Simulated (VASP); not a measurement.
# GaAs: single point with PBE

GaAs:

```
CELL_PARAMETERS angstrom
0.00000 2.82685 2.82685
2.82685 0.00000 2.82685
2.82685 2.82685 0.00000
ATOMIC_POSITIONS crystal
Ga 0.00000 0.00000 0.00000
As 0.25000 0.25000 0.25000
```

```json
{
  "Program": "VASP 6.6.1",
  "Task": "single point",
  "Functional": "PBE",
  "Potentials or basis": "VASP PAW PBE potentials, release 64 (Ga_d, As)",
  "Cutoff": "500 eV",
  "k mesh": "8 × 8 × 8",
  "Occupations": "gaussian, width 0.02 eV",
  "Spin": "no spin polarisation"
}
```

```yaml
Pressure: 3.4 GPa
Band_gap_on_the_k_mesh: 0.52 eV
```

Levels at points of the mesh, in eV from the valence-band top:
| k point | band 7 | band 8 | band 9 | band 10 | band 11 | band 12 |
| --- | --- | --- | --- | --- | --- | --- |
| (0.00, 0.00, 0.00) | 0.00 | 0.00 | 0.00 | 0.52 | 3.73 | 3.73 |
| (0.50, 0.00, 0.00) | -6.64 | -1.14 | -1.14 | 1.00 | 4.63 | 4.63 |
| (0.50, 0.50, 0.00) | -6.82 | -2.68 | -2.68 | 1.46 | 1.65 | 10.17 |

It took 18 s on 1 thread of Intel Xeon 8481C, with other jobs on the host, peak memory 0.17 GiB.

Caveat: the cell stands under pressure; semilocal functionals underestimate gaps, and a narrow one can read as zero. A k mesh can miss the band edges.
